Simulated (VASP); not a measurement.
Runs of VASP 6.6.1 on N. Symmetry: P6_3/mmc, No. 194, hexagonal system. The conventional cell has a = 4.167 Å, b = 4.167 Å, c = 7.006 Å, α = 90.00°, β = 90.00°, γ = 120.00°. N (site symmetry 3m) has 1 N at 1.11 Å within 1.5 Å. 

```tsv
level	potentials or basis	cutoff (eV)	share of exact exchange	gap on the mesh (eV)	pressure (GPa)	largest force (eV/Å)
PBE-based screened hybrid with 10 % exact exchange	VASP PAW PBE potentials, release 64 (N_h)	1000	0.1	8.09	-1.2	1.28
PBE-based screened hybrid with 50 % exact exchange	VASP PAW PBE potentials, release 64 (N)	520	0.5	11.75	-2.5	2.17
PBE-based screened hybrid with 30 % exact exchange	VASP PAW PBE potentials, release 64 (N)	520	0.3	9.90	-1.0	0.90
PBE-based screened hybrid with 40 % exact exchange	VASP PAW PBE potentials, release 64 (N)	520	0.4	(b)	-1.7	1.54
PBE-based screened hybrid with 25 % exact exchange	VASP PAW PBE potentials, release 64 (N)	520	0.25	(a)	-0.6	0.57
```

Alike in all rows: task single point; no spin polarisation; cell as given; k mesh 4 × 4 × 2; smearing fermi-dirac 0.05 eV.

Problem. Fill in the values left out.

Solution. (a) 9.44; (b) 10.83.

Caveats: all runs use coarse meshes; this functional lacks dispersion, which holds the molecules together, so the pressure and a relaxed volume are unreliable; the PAW data sets were made with another functional, which shifts forces and pressure a little; the standard files for N, O and F lose accuracy on very short bonds (at least some runs).

A k mesh can miss the band edges.

Timing: 5 timed runs behind this (inputs of 4 atoms) needed 2.2 to 10 min of wall time each (median 3 min), on one MPI rank of Intel Xeon Platinum 8488C (Sapphire Rapids) or Intel Xeon Platinum 8559C (Emerald Rapids). Launch command: `mpirun -np 1 vasp_std > vasp.out`. The hosts were shared with other jobs.
